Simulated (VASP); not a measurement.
# Al in VASP: single point with PBEsol

Aim: the single point of Al with PBEsol.

All numbers are computed with VASP 6.6.1; they aren't measurements. Logs are shortened: lines on timing, memory, paths and dates and some standing lists are left out, and cuts for length are marked.

### 1 The cell of the first run

The typed cell holds 2 atoms: a = 3.213 Å, b = 3.213 Å, c = 3.213 Å, α = 90.00°, β = 90.00°, γ = 90.00°.

This isn't the form of Al at room conditions, which is fcc.

### 2 Single point, PBEsol

The input, INCAR:

```
ALGO = Normal ; EDIFF = 1E-6
ENCUT = 500 ; GGA = PS
GGA_COMPAT = F ; ISIF = 2
ISMEAR = 0 ; LASPH = T
LCHARG = F ; LREAL = F
LWAVE = F ; NBANDS = 10
NELM = 120 ; PREC = Accurate
SIGMA = 0.15
```

The input, KPOINTS:

```
k-points
0
Gamma
  10 10 10
```

The input, POSCAR:

```
Al
1.0
    0.0000000000     -3.2128780077      0.0000000000
   -3.2128780077      0.0000000000      0.0000000000
    0.0000000000      0.0000000000     -3.2128780077
Al
2
Direct
    0.4999166723      0.4999047885      0.5000426530
    0.0000833277      0.0000952115     -0.0000426530
```

Potentials or basis: VASP PAW PBE potentials, release 64 (Al).

Launch:

```
$ cat potpaw_PBE.64/Al/POTCAR > POTCAR
$ mpirun -np 1 vasp_std > vasp.out
```

OUTCAR:

```text
EDIFF = 1E-6
   ENCUT = 500
   GGA = PS
   ISIF = 2
   ISMEAR = 0
   LASPH = T
   LREAL = F
   NELM = 120
   PREC = Accurate

 ion  position               nearest neighbor table
   1  0.500  0.500  0.500-   2 2.78   2 2.78   2 2.78   2 2.78   2 2.78   2 2.78   2 2.78   2 2.78

   2  0.000  0.000  1.000-   1 2.78   1 2.78   1 2.78   1 2.78   1 2.78   1 2.78   1 2.78   1 2.78

  LATTYP: Found a simple cubic cell.
 ALAT       =     3.2128780077

  Lattice vectors:

 A1 = (   0.0000000000,  -3.2128780077,   0.0000000000)
 A2 = (  -3.2128780077,   0.0000000000,   0.0000000000)
 A3 = (   0.0000000000,   0.0000000000,  -3.2128780077)

Analysis of symmetry for initial positions (statically):
=====================================================================
 Subroutine PRICEL returns:
 Original cell was already a primitive cell.

 Routine SETGRP: Setting up the symmetry group for a
 simple cubic supercell.

 Subroutine GETGRP returns: Found  2 space group operations
 (whereof  1 operations were pure point group operations)
 out of a pool of 48 trial point group operations.

The static configuration has the point symmetry C_1 .
 The point group associated with its full space group is S_2 .

Analysis of symmetry for dynamics (positions and initial velocities):
=====================================================================
 Subroutine PRICEL returns:
 Original cell was already a primitive cell.

 Routine SETGRP: Setting up the symmetry group for a
 simple cubic supercell.

 Subroutine GETGRP returns: Found  2 space group operations
 (whereof  1 operations were pure point group operations)
 out of a pool of 48 trial point group operations.

The dynamic configuration has the point symmetry C_1 .
 The point group associated with its full space group is S_2 .

 Subroutine INISYM returns: Found  2 space group operations
 (whereof  1 operations are pure point group operations),
 and found     1 'primitive' translations

----------------------------------------------------------------------------------------

                                     Primitive cell

  volume of cell :      33.1652

  direct lattice vectors                    reciprocal lattice vectors
     0.000000000 -3.212878008  0.000000000     0.000000000 -0.311247423  0.000000000
    -3.212878008  0.000000000  0.000000000    -0.311247423  0.000000000  0.000000000
     0.000000000  0.000000000 -3.212878008     0.000000000  0.000000000 -0.311247423

  length of vectors
     3.212878008  3.212878008  3.212878008     0.311247423  0.311247423  0.311247423

  position of ions in fractional coordinates (direct lattice)
     0.499916672  0.499904788  0.500042653
     0.000083328  0.000095212  0.999957347

  ion indices of the primitive-cell ions
   primitive index   ion index
                 1           1
                 2           2

----------------------------------------------------------------------------------------

 KPOINTS: k-points

Automatic generation of k-mesh.
 Grid dimensions read from file:
 generate k-points for:   10   10   10

 Generating k-lattice:

  Cartesian coordinates                     Fractional coordinates (reciprocal lattice)
     0.000000000 -0.031124742  0.000000000     0.100000000  0.000000000  0.000000000
    -0.031124742  0.000000000  0.000000000     0.000000000  0.100000000  0.000000000
     0.000000000  0.000000000 -0.031124742     0.000000000  0.000000000  0.100000000

  Length of vectors
     0.031124742  0.031124742  0.031124742

  Shift w.r.t. Gamma in fractional coordinates (k-lattice)
     0.000000000  0.000000000  0.000000000

 Subroutine IBZKPT returns following result:
 ===========================================

 Found    504 irreducible k-points:

 Following reciprocal coordinates:
            Coordinates               Weight
  0.000000  0.000000  0.000000      1.000000
  0.100000  0.000000  0.000000      2.000000
  0.000000  0.100000  0.000000      2.000000
  0.000000  0.000000  0.100000      2.000000
  0.200000  0.000000  0.000000      2.000000
  0.000000  0.200000  0.000000      2.000000
[... 16 lines left out ...]
  0.200000  0.100000  0.000000      2.000000
  0.000000  0.200000  0.100000      2.000000
 [... further k-points ...]
   k-points           NKPTS =    504   k-points in BZ     NKDIM =    504   number of bands    NBANDS=     10
   number of dos      NEDOS =    301   number of ions     NIONS =      2
   total plane-waves  NPLWV =  13824
   dimension x,y,z NGX =    24 NGY =   24 NGZ =   24
   dimension x,y,z NGXF=    48 NGYF=   48 NGZF=   48
   ions per type =               2
   NGX,Y,Z   is equivalent  to a cutoff of  12.42, 12.42, 12.42 a.u.
   NGXF,Y,Z  is equivalent  to a cutoff of  24.84, 24.84, 24.84 a.u.
 SYSTEM =  unknown system
   PREC   = accura    normal or accurate (medium, high low for compatibility)
   ISTART =      0    job   : 0-new  1-cont  2-samecut
   ICHARG =      2    charge: 1-file 2-atom 10-const
   ISPIN  =      1    spin polarized calculation?
   LNONCOLLINEAR =      F non collinear calculations
   LSORBIT =      F    spin-orbit coupling
   LASPH  =      T    aspherical Exc in radial PAW
   ENCUT  =  500.0 eV  36.75 Ry    6.06 a.u.   5.86  5.86  5.86*2*pi/ulx,y,z
   NELM   =    120;   NELMIN=  2; NELMDL= -5     # of ELM steps
   EDIFF  = 0.1E-05   stopping-criterion for ELM
   LREAL  =      F    real-space projection
   EDIFFG = 0.1E-04   stopping-criterion for IOM
   NSW    =      0    number of steps for IOM
   IBRION =     -1    ionic relax: 0-MD 1-quasi-New 2-CG
   NFREE  =      0    steps in history (QN), initial steepest desc. (CG)
   ISIF   =      2    stress and relaxation
   ISYM   =      2    0-nonsym 1-usesym 2-fastsym
   POTIM  = 0.5000    time-step for ionic-motion
   TEBEG  =    0.0;   TEEND  =   0.0 temperature during run
   PSTRESS=    0.0 pullay stress
   NELECT =       6.0000    total number of electrons
   NUPDOWN=      -1.0000    fix difference up-down
   EMIN   =  10.00;   EMAX   =-10.00  energy-range for DOS
   EFERMI =   0.00;   METHOD = LEGACY
   ISMEAR =     0;   SIGMA  =   0.15  broadening in eV -4-tet -1-fermi 0-gaus
   EFERMI_NEDOS =   21; number of points for ismear=-14 and -15
   IALGO  =     38    algorithm
   IMIX   =      4    mixing-type and parameters
     AMIX     =   0.40;   BMIX     =  1.00
     AMIX_MAG =   1.60;   BMIX_MAG =  1.00
  volume/ion in A,a.u.               =      16.58       111.90
  Fermi-wavevector in a.u.,A,eV,Ry     =   0.925901  1.749698 11.664164  0.857292
  Thomas-Fermi vector in A             =   2.051805
   LORBIT       =      0    0 simple, 1 ext, 2 COOP (PROOUT), +10 PAW based schemes
   GGA     = PS    functional components
   LHFCALC =     F    Hartree Fock is set to
   AEXX    =    0.0000 exact exchange contribution
   IVDW    =     0    specifies the selected vdW correction
   LEPSILON=     F    determine dielectric tensor
   LRPA    =     F    only Hartree local field effects (RPA)
 non-spin polarized calculation
 Gauss-broadening in eV      SIGMA  =   0.15
  energy-cutoff  :      500.00
  volume of cell :       33.17
 maximum number of plane-waves:       862
   NGX = 11   NGY = 11   NGZ = 11

 number of electron       6.0000000 magnetization

 Free energy of the ion-electron system (eV)
  ---------------------------------------------------
  ext. energy  EPLUGINS =         0.00000000
  ---------------------------------------------------
  free energy    TOTEN  =        -7.98869619 eV

  energy without entropy =       -7.97424554  energy(sigma->0) =       -7.98147086

 E-fermi :   7.9333     XC(G=0): -10.2421

 val. band max:        7.9025557886   @ k =   0.0000   0.1000   0.0000
 cond. band min:       7.9747579370   @ k =   0.1000   0.1000   0.1000
 fundamental gap:      0.0722021484
 Fermi energy:         7.9332949068

 k-point     1 :       0.0000    0.0000    0.0000
  band No.  band energies     occupation
      1      -3.1925      2.00000
      2       9.7576      0.00000
      3       9.7576      0.00000
      4       9.7576      0.00000
      5      10.8799      0.00000
      6      10.8799      0.00000
      7      13.4308      0.00000
      8      21.1116      0.00000
      9      21.1116      0.00000
     10      21.1116      0.00000

 k-point     2 :       0.1000    0.0000    0.0000
  band No.  band energies     occupation
      1      -3.0491      2.00000
      2       7.9026      1.22804
      3       9.8829      0.00000
      4       9.8829      0.00000
      5      11.0236      0.00000
      6      12.2092      0.00000
      7      14.3219      0.00000
      8      19.6927      0.00000
      9      19.6927      0.00000
     10      21.2526      0.00000

 k-point     3 :       0.0000    0.1000    0.0000
  band No.  band energies     occupation
      1      -3.0491      2.00000
      2       7.9026      1.22804
      3       9.8829      0.00000
      4       9.8829      0.00000
      5      11.0236      0.00000
      6      12.2092      0.00000
      7      14.3219      0.00000
      8      19.6927      0.00000
      9      19.6927      0.00000
     10      21.2521      0.00000

 k-point     4 :       0.0000    0.0000    0.1000
  band No.  band energies     occupation
      1      -3.0491      2.00000
      2       7.9026      1.22804
      3       9.8829      0.00000
      4       9.8829      0.00000
      5      11.0236      0.00000
      6      12.2092      0.00000
      7      14.3219      0.00000
      8      19.6927      0.00000
      9      19.6927      0.00000
     10      21.2542      0.00000

 k-point     5 :       0.2000    0.0000    0.0000
  band No.  band energies     occupation
      1      -2.6198      2.00000
      2       5.6897      2.00000
      3      10.2593      0.00000
      4      10.2593      0.00000
      5      11.4548      0.00000
      6      13.0075      0.00000
      7      16.8204      0.00000
      8      17.7331      0.00000
      9      17.7331      0.00000
     10      20.0077      0.00000

 k-point     6 :       0.0000    0.2000    0.0000
  band No.  band energies     occupation
      1      -2.6198      2.00000
      2       5.6897      2.00000
      3      10.2593      0.00000
      4      10.2593      0.00000
      5      11.4548      0.00000
      6      13.0075      0.00000
      7      16.8204      0.00000
      8      17.7331      0.00000
      9      17.7331      0.00000
     10      20.0063      0.00000
[... 183 lines left out ...]
 k-point    21 :      -0.1000    0.0000    0.1000
  band No.  band energies     occupation
      1      -2.9058      2.00000
      2       7.8424      1.60872
      3       8.2662      0.00169
      4      10.0084      0.00000
      5      11.7465      0.00000
      6      13.3342      0.00000
      7      14.7841      0.00000
      8      18.2747      0.00000
      9      19.6133      0.00000
     10      20.1080      0.00000

 k-point    22 :       0.0000   -0.1000    0.1000
  band No.  band energies     occupation
      1      -2.9058      2.00000
      2       7.8424      1.60872
      3       8.2662      0.00169
      4      10.0084      0.00000
      5      11.7465      0.00000
      6      13.3342      0.00000
      7      14.7841      0.00000
      8      18.2747      0.00000
      9      19.6133      0.00000
     10      20.1080      0.00000

 k-point    23 :       0.2000    0.1000    0.0000
  band No.  band energies     occupation
      1      -2.4770      2.00000
      2       5.8170      2.00000
      3       8.4800      0.00000
      4      10.3849      0.00000
      5      12.2444      0.00000
      6      14.3489      0.00000
      7      16.2467      0.00000
      8      16.9696      0.00000
      9      17.8566      0.00000
     10      20.1623      0.00000

 k-point    24 :       0.0000    0.2000    0.1000
  band No.  band energies     occupation
      1      -2.4770      2.00000
      2       5.8170      2.00000
      3       8.4800      0.00000
      4      10.3849      0.00000
      5      12.2444      0.00000
      6      14.3489      0.00000
      7      16.2467      0.00000
      8      16.9696      0.00000
      9      17.8566      0.00000
     10      20.1586      0.00000

 [... further k-points ...]

------------------------ aborting loop because EDIFF is reached ----------------------------------------

  FORCE on cell =-STRESS in cart. coord.  units (eV):
  Direction    XX          YY          ZZ          XY          YZ          ZX
  --------------------------------------------------------------------------------------
  -------------------------------------------------------------------------------------
  Total        0.0787739      0.0787748      0.0787770      0.0000083     -0.0000037     -0.0000043
  in kB        3.8054865      3.8055311      3.8056389      0.0004015     -0.0001775     -0.0002055
  external PRESSURE =       3.8055522 kB  Pullay stress =       0.0000000 kB

 VOLUME and BASIS-vectors are now :
 -----------------------------------------------------------------------------
  energy-cutoff  :      500.00
  volume of cell :       33.17
      direct lattice vectors                 reciprocal lattice vectors
     0.000000000 -3.212878008  0.000000000     0.000000000 -0.311247423  0.000000000
    -3.212878008  0.000000000  0.000000000    -0.311247423  0.000000000  0.000000000
     0.000000000  0.000000000 -3.212878008     0.000000000  0.000000000 -0.311247423

 POSITION                                       TOTAL-FORCE (eV/Angst)
 -----------------------------------------------------------------------------------
     -1.60613     -1.60617     -1.60658        -0.002341     -0.002049      0.001049
     -0.00031     -0.00027     -3.21274         0.002341      0.002049     -0.001049
 -----------------------------------------------------------------------------------
    total drift:                               -0.000000      0.000000      0.000000

  FREE ENERGIE OF THE ION-ELECTRON SYSTEM (eV)
  ---------------------------------------------------
  free  energy   TOTEN  =        -7.9886961854 eV

  energy  without entropy=       -7.9742455401  energy(sigma->0) =       -7.98147086
```

It took 42 s on 1 thread of Intel Xeon (Emerald Rapids), shared host; peak memory 0.23 GiB.

What came out:

| Property | Result |
| --- | --- |
| Free energy | -7.9887 eV |
| Pressure | 0.4 GPa |
| Largest force | 0.003 eV/Å |
| Band gap on the k mesh | zero (bands 3 and 4 overlap by 8.85 eV) |

Forces on the atoms (eV/Å):
```
Al  -0.002 -0.002  0.001
Al   0.002  0.002 -0.001
```

Levels at points of the mesh, in eV from the Fermi level:
```csv
k point,band 1,band 2,band 3,band 4,band 5,band 6,band 7,band 8
"(0.00, 0.00, 0.00)",-11.13,1.82,1.82,1.82,2.95,2.95,5.50,13.18
"(0.50, 0.00, 0.00)",-7.58,-7.58,4.96,4.96,4.97,4.97,6.53,6.54
"(0.00, 0.50, 0.00)",-7.58,-7.58,4.96,4.96,4.97,4.97,6.53,6.54
"(0.00, 0.00, 0.50)",-7.58,-7.58,4.96,4.96,4.97,4.97,6.53,6.53
"(0.50, 0.50, 0.00)",-4.33,-4.33,-3.89,-3.89,8.08,8.08,8.21,8.21
"(0.00, 0.50, 0.50)",-4.33,-4.33,-3.89,-3.89,8.08,8.08,8.21,8.21
"(0.50, 0.00, 0.50)",-4.33,-4.33,-3.89,-3.89,8.08,8.08,8.21,8.21
"(0.50, 0.50, 0.50)",-1.01,-1.01,-1.01,-1.01,-1.01,-1.00,0.34,0.34
```

Caveat: the PAW data sets were made with another functional, which shifts forces and pressure a little.

The gap in the log of VASP goes by the Fermi energy; the results here count the filled bands.